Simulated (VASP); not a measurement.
Write the native input for VASP 6.6.1 that does the following.

* Task: single point
* Functional: PBE
* Potentials or basis: VASP PAW PBE potentials, release 64 (Ga_d, P)
* Cutoff: 500 eV
* k mesh: 5 × 5 × 5
* Occupations: gaussian, width 0.2 eV
* Spin: no spin polarisation
* Dipole correction: no
* Further INCAR settings: ALGO = Normal; EDIFF = 1e-06; NBANDS = 18

The structure of GaP2 lies in POSCAR:

```
GaP2
1.0
   -2.5259622914      2.5259622914      2.3131003141
    2.5259622914     -2.5259622914      2.3131003141
    2.5259622914      2.5259622914     -2.3131003141
Ga P
1 2
Direct
    0.0000000000      0.0000000000      0.0000000000
    0.5000000000      0.0000000000      0.5000000000
    0.0000000000      0.5000000000      0.5000000000
```

The cell was generated, and may not be a known phase.

One way to write it, as run:

INCAR

```
SYSTEM = GaP2
PREC = Accurate
ENCUT = 500
EDIFF = 1E-6
ISMEAR = 0
SIGMA = 0.2
LREAL = .False.
LASPH = .True.
NELM = 120
ALGO = Normal
ISIF = 2
LWAVE = .False.
LCHARG = .False.
GGA = PE
NBANDS = 18
GGA_COMPAT = .False.
```

KPOINTS

```
regular mesh
0
Gamma
  5 5 5
  0 0 0
```

Potentials or basis: VASP PAW PBE potentials, release 64 (Ga_d, P).

Launch:

```console
$ cat potpaw_PBE.64/Ga_d/POTCAR potpaw_PBE.64/P/POTCAR > POTCAR
$ mpirun -np 1 vasp_std > vasp.out
```

It gave:

```
Pressure               : 0.0 GPa
Band gap on the k mesh : zero (an odd number of electrons rules out a gap without spin polarisation)
```

Caveat: the k points lie up to 0.37 Å⁻¹ apart, too coarse for converged energies and pressures of a metal; an odd number of electrons without spin polarisation forces a metal; a magnetic or distorted state may lie lower.

Run time: 12 s on 1 thread of Intel(R) Xeon(R) Processor (Emerald Rapids), on a shared host, peak memory 0.18 GiB.
